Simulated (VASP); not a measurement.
Input of a VASP 6.6.1 run:

INCAR

```
SYSTEM = ZnGeP2
ALGO = Normal
EDIFF = 1E-7
EDIFFG = -0.005
ENCUT = 500
GGA = PS
GGA_COMPAT = .FALSE.
IBRION = 2
ISIF = 3
ISMEAR = -1
LASPH = .TRUE.
LCHARG = .FALSE.
LREAL = .FALSE.
LWAVE = .FALSE.
NELM = 120
NELMIN = 4
NSW = 80
PREC = Accurate
SIGMA = 0.02
```

Contents of KPOINTS:

```
k-points
0
G
  6 6 6
  0 0 0
```

The input POSCAR:

```
ZnGeP2
1.0
   -2.7500549964      2.7500549964      5.4211467070
    2.7500549964     -2.7500549964      5.4211467070
    2.7500549964      2.7500549964     -5.4211467070
Zn Ge P
2 2 4
Direct
    0.0000000000      0.0000000000      0.0000000000
    0.7500000000      0.2500000000      0.5000000000
    0.5000000000      0.5000000000      0.0000000000
    0.2500000000      0.7500000000      0.5000000000
    0.3750000000      0.3783565562      0.5033565562
    0.6216434438      0.1250000000      0.9966434438
    0.8750000000      0.8716434438      0.4966434438
    0.1283565562      0.6250000000      0.0033565562
```

Potentials or basis: VASP PAW PBE potentials, release 64 (Zn, Ge_d, P).

Run with:

```console
$ cat potpaw_PBE.64/Zn/POTCAR potpaw_PBE.64/Ge_d/POTCAR potpaw_PBE.64/P/POTCAR > POTCAR
$ mpirun -np 1 vasp_std > vasp.out
```

What does it give for the relaxed volume?

19.71 Å³/atom.

Estimate the space group after relaxing (to 0.1 Å).

I-42d (No. 122).

Final structure:
```yaml
crystal:
  lattice:
    - [-2.71394, 2.71394, 5.35165]
    - [2.71394, -2.71394, 5.35165]
    - [2.71394, 2.71394, -5.35165]
  atoms:
    - { symbol: Zn, position: [0.00000, 0.00000, 0.00000] }
    - { symbol: Zn, position: [0.75000, 0.25000, 0.50000] }
    - { symbol: Ge, position: [0.50000, 0.50000, 0.00000] }
    - { symbol: Ge, position: [0.25000, 0.75000, 0.50000] }
    - { symbol: P, position: [0.37500, 0.37721, 0.50221] }
    - { symbol: P, position: [0.62279, 0.12500, 0.99779] }
    - { symbol: P, position: [0.87500, 0.87279, 0.49779] }
    - { symbol: P, position: [0.12721, 0.62500, 0.00221] }
```

Caveat: the PAW data sets were made with another functional, which shifts forces and pressure a little.

The PBEsol cell relaxation behind this (8 atoms in its input) needed 36 min on one MPI rank of virtual AMD Turin. The host was shared, so the time is rough.
